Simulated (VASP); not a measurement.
# Al15ClO23 (a cell with a defect) in VASP: notebook

The runs below take Al15ClO23 (a cell with a defect) through single point, with PBE.

Everything below comes from runs of VASP 6.6.1. Logs are shortened: lines on timing, memory, paths and dates and some standing lists are left out, and cuts for length are marked.

**1. The cell of the first run**

The cell holds a defect, 39 atoms: a = 5.181 Å, b = 10.361 Å, c = 10.361 Å, α = 55.29°, β = 55.29°, γ = 55.29°.

**2. Single point, PBE**

File INCAR:

```
ALGO = Normal
EDIFF = 1E-6
ENCUT = 520
GGA = PE
GGA_COMPAT = F
ISIF = 2
ISMEAR = -1
LASPH = T
LCHARG = F
LREAL = Auto
LWAVE = F
NBANDS = 120
NELECT = 192.0
NELM = 120
PREC = Accurate
SIGMA = 0.01
```

File KPOINTS:

```
k-points
0
Gamma
  1 1 1
```

File POSCAR:

```
Al15ClO23
1.0
    2.4039417622      1.3879164235      4.3742070937
   -4.8078835245      2.7758328471      8.7484141875
    0.0000000000     -5.5516656942      8.7484141875
Al O Cl
15 23 1
Direct
    0.6952597481      0.3389127862      0.3226006629
    0.1434618136      0.0772258212      0.0764430557
    0.3611974821      0.1716577744      0.1731921763
    0.6419661058      0.3267158516      0.8222688995
    0.8473661383      0.4300650559      0.9252550569
    0.1248322927      0.0672897040      0.5777410725
    0.3471232134      0.1684668035      0.6868535255
    0.6523542647      0.8169753434      0.3269400578
    0.8487875653      0.9261980980      0.4271481637
    0.1395619986      0.5685221562      0.0896427924
    0.3427424687      0.6796002341      0.1757465213
    0.6487784322      0.8211491247      0.8242860151
    0.8514567844      0.9203862886      0.9317391977
    0.1881455241      0.5652807900      0.5655522433
    0.3575858450      0.6682555917      0.6804932338
    0.4414115596      0.0255309883      0.3765611986
    0.9436593534      0.1258709059      0.2785679372
    0.0871397151      0.3697273494      0.2006494680
    0.7535936146      0.2197730033      0.0262582557
    0.5681248817      0.4747097857      0.1214037238
    0.4430870197      0.0250542693      0.8792938066
    0.9380717158      0.1216360377      0.7822349796
    0.0555892209      0.3729329637      0.7249045987
    0.7368724413      0.2014675096      0.5360645459
    0.2516387416      0.2741938565      0.9692038768
    0.5231395601      0.4764678897      0.6431916049
    0.4360940787      0.5366439480      0.3665532700
    0.9510484439      0.6465814690      0.2567015107
    0.0561202453      0.8813712828      0.2215071012
    0.7482544023      0.7238190836      0.0281076253
    0.2477820662      0.7799759504      0.4727468758
    0.5561247789      0.9733794534      0.1256061003
    0.4405827718      0.5294522931      0.8810975658
    0.9320757382      0.6278766527      0.7808930719
    0.0517366544      0.8699033722      0.7245103924
    0.7557445217      0.7200237220      0.5283567972
    0.2546005942      0.7849493912      0.9639396638
    0.5412315035      0.9694850187      0.6275665309
    0.1880539732      0.3149615170      0.4554657741
```

Potentials or basis: VASP PAW PBE potentials, release 64 (Al, O, Cl).

Started as:

```sh
cat potpaw_PBE.64/Al/POTCAR potpaw_PBE.64/O/POTCAR potpaw_PBE.64/Cl/POTCAR > POTCAR
mpirun -np 1 vasp_gam > vasp.out
```

OUTCAR:

```text
EDIFF = 1E-6
   ENCUT = 520
   GGA = PE
   ISIF = 2
   ISMEAR = -1
   LASPH = T
   LREAL = Auto
   NELECT = 192.0
   NELM = 120
   PREC = Accurate

 ion  position               nearest neighbor table
   1  0.695  0.339  0.323-  18 1.78  27 1.86  24 1.89  20 1.98  17 2.00  39 2.26   3 2.73  11 2.80
                             7 2.98  10 3.19  14 3.30   6 3.31   5 3.34
   2  0.143  0.077  0.076-  29 1.84  19 1.86  21 1.89  25 1.93  17 1.96  32 2.00   3 2.63   9 2.81
                             5 2.83  13 2.84   7 3.20   3 3.22  11 3.26
   3  0.361  0.172  0.173-  18 1.79  19 1.86  16 1.88  32 1.93  17 2.00  25 2.01   2 2.63   1 2.73
                             4 2.81   8 2.84   2 3.22  10 3.27   6 3.28
   4  0.642  0.327  0.822-  26 1.78  25 1.87  22 1.90  23 2.00  19 2.01  33 2.03   5 2.70  15 2.73
                             3 2.81   7 2.82   5 3.24  13 3.31
   5  0.847  0.430  0.925-  20 1.84  34 1.85  25 1.90  33 1.95  23 1.99  19 2.03   4 2.70   2 2.83
                            10 2.84  14 2.89  12 3.20   4 3.24   1 3.34
   6  0.125  0.067  0.578-  24 1.81  35 1.82  16 1.88  38 2.03  22 2.04  39 2.25   7 2.81  13 2.82
                             9 2.89   7 3.16  15 3.23   3 3.28   1 3.31
   7  0.347  0.168  0.687-  24 1.79  21 1.83  23 1.89  22 1.99  38 2.00  39 2.33  12 2.78   6 2.81
                             4 2.82   1 2.98   6 3.16   2 3.20  14 3.26
   8  0.652  0.817  0.327-  28 1.76  31 1.86  32 1.91  36 1.98  16 2.02  29 2.04   9 2.69  11 2.76
                            15 2.83   3 2.84  13 3.23   9 3.28
   9  0.849  0.926  0.427-  31 1.88  38 1.88  17 1.89  29 1.97  36 1.99  16 1.99   8 2.69   2 2.81
                             6 2.89  14 2.90  12 3.24   8 3.28
  10  0.140  0.569  0.090-  18 1.80  28 1.84  30 1.92  33 1.92  20 2.00  37 2.10  11 2.62  13 2.83
                             5 2.84   1 3.19   3 3.27  11 3.28  15 3.35
  11  0.343  0.680  0.176-  27 1.81  28 1.86  29 1.90  30 1.90  20 1.99  37 2.02  10 2.62   8 2.76
                             1 2.80  12 2.81  14 3.21   2 3.26  10 3.28
[... 15 lines left out ...]
  23  0.056  0.373  0.725-   7 1.89  14 1.92   5 1.99   4 2.00
  24  0.737  0.201  0.536-   7 1.79   6 1.81   1 1.89
  25  0.252  0.274  0.969-   4 1.87   5 1.90   2 1.93   3 2.01
  26  0.523  0.476  0.643-   4 1.78  15 1.84  14 1.85
  27  0.436  0.537  0.367-  14 1.80  11 1.81   1 1.86
  28  0.951  0.647  0.257-   8 1.76  10 1.84  11 1.86
  29  0.056  0.881  0.222-   2 1.84  11 1.90   9 1.97   8 2.04
  30  0.748  0.724  0.028-  11 1.90  10 1.92  13 1.94  12 1.99
  31  0.248  0.780  0.473-   8 1.86   9 1.88  14 1.99  15 2.03
  32  0.556  0.973  0.126-  13 1.86   8 1.91   3 1.93   2 2.00
  33  0.441  0.529  0.881-  15 1.87  10 1.92   5 1.95   4 2.03
  34  0.932  0.628  0.781-  12 1.81   5 1.85  15 2.01  14 2.11
  35  0.052  0.870  0.725-   6 1.82  15 1.89  12 1.96  13 2.02
  36  0.756  0.720  0.528-  15 1.90   8 1.98  14 1.98   9 1.99
  37  0.255  0.785  0.964-  12 1.81  13 1.83  11 2.02  10 2.10
  38  0.541  0.969  0.628-   9 1.88  12 1.89   7 2.00   6 2.03
  39  0.188  0.315  0.455-   6 2.25   1 2.26   7 2.33

  LATTYP: Found a base centered monoclinic cell.
 ALAT       =    14.1357249094
 B/A-ratio  =     0.6802457681
 C/A-ratio  =     0.3664920514
 COS(beta)  =    -0.1016821369

  Lattice vectors:

 A1 = (   7.2118252867,  -1.3879164236,  -4.3742070938)
 A2 = (   2.4039417622,   6.9395821177,  -4.3742070938)
 A3 = (   2.4039417622,   1.3879164235,   4.3742070937)

Analysis of symmetry for initial positions (statically):
=====================================================================
 Subroutine PRICEL returns:
 Original cell was already a primitive cell.

 Routine SETGRP: Setting up the symmetry group for a
 base centered monoclinic supercell.

 Subroutine GETGRP returns: Found  1 space group operations
 (whereof  1 operations were pure point group operations)
 out of a pool of  4 trial point group operations.

The static configuration has the point symmetry C_1 .

[... 47 lines left out ...]
   NFREE  =      0    steps in history (QN), initial steepest desc. (CG)
   ISIF   =      2    stress and relaxation
   ISYM   =      2    0-nonsym 1-usesym 2-fastsym
   POTIM  = 0.5000    time-step for ionic-motion
   TEBEG  =    0.0;   TEEND  =   0.0 temperature during run
   PSTRESS=    0.0 pullay stress
   NELECT =     192.0000    total number of electrons
   NUPDOWN=      -1.0000    fix difference up-down
   EMIN   =  10.00;   EMAX   =-10.00  energy-range for DOS
   EFERMI =   0.00;   METHOD = LEGACY
   ISMEAR =    -1;   SIGMA  =   0.01  broadening in eV -4-tet -1-fermi 0-gaus
   EFERMI_NEDOS =   21; number of points for ismear=-14 and -15
   IALGO  =     38    algorithm
   IMIX   =      4    mixing-type and parameters
     AMIX     =   0.40;   BMIX     =  1.00
     AMIX_MAG =   1.60;   BMIX_MAG =  1.00
  volume/ion in A,a.u.               =       8.98        60.61
  Fermi-wavevector in a.u.,A,eV,Ry     =   1.339808  2.531870 24.423627  1.795086
  Thomas-Fermi vector in A             =   2.468171
   LORBIT       =      0    0 simple, 1 ext, 2 COOP (PROOUT), +10 PAW based schemes
   GGA     = PE    functional components
[... 5 lines left out ...]
 non-spin polarized calculation
  energy-cutoff  :      520.00
  volume of cell :      350.27
 maximum number of plane-waves:      4692
 NGX is ok and might be reduce to    40

 number of electron     192.0000006 magnetization

 Free energy of the ion-electron system (eV)
  ---------------------------------------------------
  ext. energy  EPLUGINS =         0.00000000
  ---------------------------------------------------
  free energy    TOTEN  =      -265.37744292 eV

  energy without entropy =     -265.37744292  energy(sigma->0) =     -265.37744292

 E-fermi :   6.7148     XC(G=0): -11.5153

 val. band max:        6.4472295582   @ k =   0.0000   0.0000   0.0000
 cond. band min:      11.7111700140   @ k =   0.0000   0.0000   0.0000
 fundamental gap:      5.2639404558
 Fermi energy:         6.7148267543

 k-point     1 :       0.0000    0.0000    0.0000
  band No.  band energies     occupation
      1     -13.4755      2.00000
      2     -12.5595      2.00000
      3     -12.4104      2.00000
      4     -12.2968      2.00000
      5     -12.1827      2.00000
      6     -11.7987      2.00000
[... 100 lines left out ...]
    107      15.1096      0.00000
    108      15.4346      0.00000
 [bands above 108 left out]

------------------------ aborting loop because EDIFF is reached ----------------------------------------

  FORCE on cell =-STRESS in cart. coord.  units (eV):
  Direction    XX          YY          ZZ          XY          YZ          ZX
  --------------------------------------------------------------------------------------
  -------------------------------------------------------------------------------------
  Total       28.4019509     43.3448497     36.5482605     -4.9226689      3.2693286     -1.2148315
  in kB      129.9154839    198.2669130    167.1781270    -22.5171473     14.9544798     -5.5568515
  external PRESSURE =     165.1201746 kB  Pullay stress =       0.0000000 kB

 VOLUME and BASIS-vectors are now :
 -----------------------------------------------------------------------------
  energy-cutoff  :      520.00
  volume of cell :      350.27
      direct lattice vectors                 reciprocal lattice vectors
     2.403941762  1.387916424  4.374207094     0.207991728  0.120084080  0.076204287
    -4.807883525  2.775832847  8.748414187    -0.103995864  0.060042040  0.038102144
     0.000000000 -5.551665694  8.748414187    -0.000000000 -0.120084080  0.038102144

 POSITION                                       TOTAL-FORCE (eV/Angst)
 -----------------------------------------------------------------------------------
      0.04191      0.11476      8.82840        -0.049043      0.074269     -0.051881
     -0.02642     -0.01091      1.97189        -0.098630      0.058317     -0.038625
      0.04299      0.01630      4.59684        -0.025321      0.087983      0.058750
     -0.02756     -2.76706     12.85989         0.006391     -0.063753     -0.034192
     -0.03068     -2.76684     15.56346         0.058285     -0.035392      0.030629
     -0.02343     -2.84738      6.18904        -0.014783      0.003568     -0.052390
[... 31 lines left out ...]
     -3.36008     -0.04173     16.33913        -0.190891      0.359613     -0.047209
     -1.06223     -1.39331      7.56260        -0.518306      0.769936      0.236368
 -----------------------------------------------------------------------------------
    total drift:                                0.002848      0.001338     -0.004807

  FREE ENERGIE OF THE ION-ELECTRON SYSTEM (eV)
  ---------------------------------------------------
  free  energy   TOTEN  =      -265.3774429232 eV

  energy  without entropy=     -265.3774429232  energy(sigma->0) =     -265.37744292
```

Run time: 1.9 min. Hardware: 1 thread of Intel Xeon (Emerald Rapids), shared host; peak memory 0.51 GiB.

Results:

- Free energy: -265.3774 eV
- Largest force: 0.958 eV/Å

Forces in eV/Å, atoms in the order of the input:
```
Al  -0.049  0.074 -0.052
Al  -0.099  0.058 -0.039
Al  -0.025  0.088  0.059
Al   0.006 -0.064 -0.034
Al   0.058 -0.035  0.031
Al  -0.015  0.004 -0.052
Al  -0.013  0.027  0.021
Al  -0.017 -0.122 -0.032
Al   0.101 -0.055  0.037
Al  -0.023 -0.006 -0.034
Al   0.047  0.034  0.068
Al  -0.004 -0.072 -0.048
Al   0.099 -0.055  0.043
Al  -0.011  0.050 -0.021
Al   0.019  0.092  0.020
O    0.216 -0.395  0.026
O   -0.210  0.376  0.030
O    0.326 -0.323 -0.137
O    0.378 -0.675  0.005
O   -0.266  0.344 -0.004
O    0.235 -0.397  0.034
O   -0.233  0.394  0.053
O    0.301 -0.377 -0.099
O    0.565 -0.755 -0.124
O   -0.336  0.655 -0.018
O   -0.368  0.341  0.034
O    0.059 -0.267  0.033
O   -0.138  0.233  0.016
O    0.220 -0.418 -0.019
O    0.341 -0.624  0.017
O   -0.420  0.676  0.032
O   -0.235  0.415 -0.036
O    0.235 -0.359  0.039
O   -0.223  0.366  0.033
O    0.223 -0.386 -0.031
O    0.353 -0.632 -0.037
O   -0.389  0.660 -0.003
O   -0.191  0.360 -0.047
Cl  -0.518  0.770  0.236
```

Caveat: the k points lie up to 1.22 Å⁻¹ apart, too coarse for converged energies, forces and pressures; the cell carries a net charge on a neutralising background, which shifts energy and pressure; the cell is charged against a uniform background, so pressure and absolute levels hang on convention.

(Continued in part 2 of 2.)
